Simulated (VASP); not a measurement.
Here is a VASP 6.6.1 calculation.

POSCAR

```
MnSi
1.0
    0.0000000000      2.3846291566      2.3846291566
    2.3846291566      0.0000000000      2.3846291566
    2.3846291566      2.3846291566      0.0000000000
Mn Si
1 1
Direct
    0.0000000000      0.0000000000      0.0000000000
    0.5000000000      0.5000000000      0.5000000000
```

INCAR.step1

```
SYSTEM = MnSi
ALGO = Normal
EDIFF = 1E-4
ENCUT = 600
GGA = PE
ISMEAR = -1
ISPIN = 2
LASPH = .TRUE.
LCHARG = .FALSE.
LMAXMIX = 4
LREAL = .FALSE.
LWAVE = .TRUE.
MAGMOM = 3 0
NELM = 150
PREC = Accurate
SIGMA = 0.05
```

File INCAR.step2:

```
SYSTEM = MnSi
ALGO = Normal
EDIFF = 1E-6
EDIFFG = -0.005
ENCUT = 600
IBRION = 2
ISIF = 3
ISMEAR = -1
ISPIN = 2
ISTART = 1
LASPH = .TRUE.
LCHARG = .FALSE.
LMAXMIX = 4
LMIXTAU = .TRUE.
LORBIT = 11
LREAL = .FALSE.
LWAVE = .FALSE.
MAGMOM = 3 0
METAGGA = R2SCAN
NELM = 150
NSW = 60
PREC = Accurate
SIGMA = 0.05
```

The input KPOINTS:

```
k-points
0
G
  14 14 14
  0 0 0
```

Potentials or basis: VASP PAW PBE potentials, release 64 (Mn_pv, Si).

Run with:

```sh
$ cat potpaw_PBE.64/Mn_pv/POTCAR potpaw_PBE.64/Si/POTCAR > POTCAR
$ cp INCAR.step1 INCAR
$ mpirun -np 1 vasp_std > vasp.out
$ cp INCAR.step2 INCAR
$ mpirun -np 1 vasp_std > vasp.out
```

Question: Predict the space group after relaxing (to 0.1 Å).

Answer: Fm-3m (No. 225).

Question: Predict the relaxed volume.

Answer: 15.02 Å³/atom.

Question: Predict the site moments.

Answer: Mn +3.23; Si -0.18 μB.

Final structure:
```
Mn Si
1.0
     0.00000    2.46720    2.46720
     2.46720    0.00000    2.46720
     2.46720    2.46720    0.00000
Mn Si
1 1
Direct
  0.00000 0.00000 0.00000
  0.50000 0.50000 0.50000
```

Caveat: the PAW data sets were made with another functional, which shifts forces and pressure a little.

The r2SCAN cell relaxation behind this (2 atoms in its input) took 21 min of wall time on one MPI rank of Intel Xeon Platinum 8259CL (Skylake/Cascade Lake). The host was shared, so the time is rough.
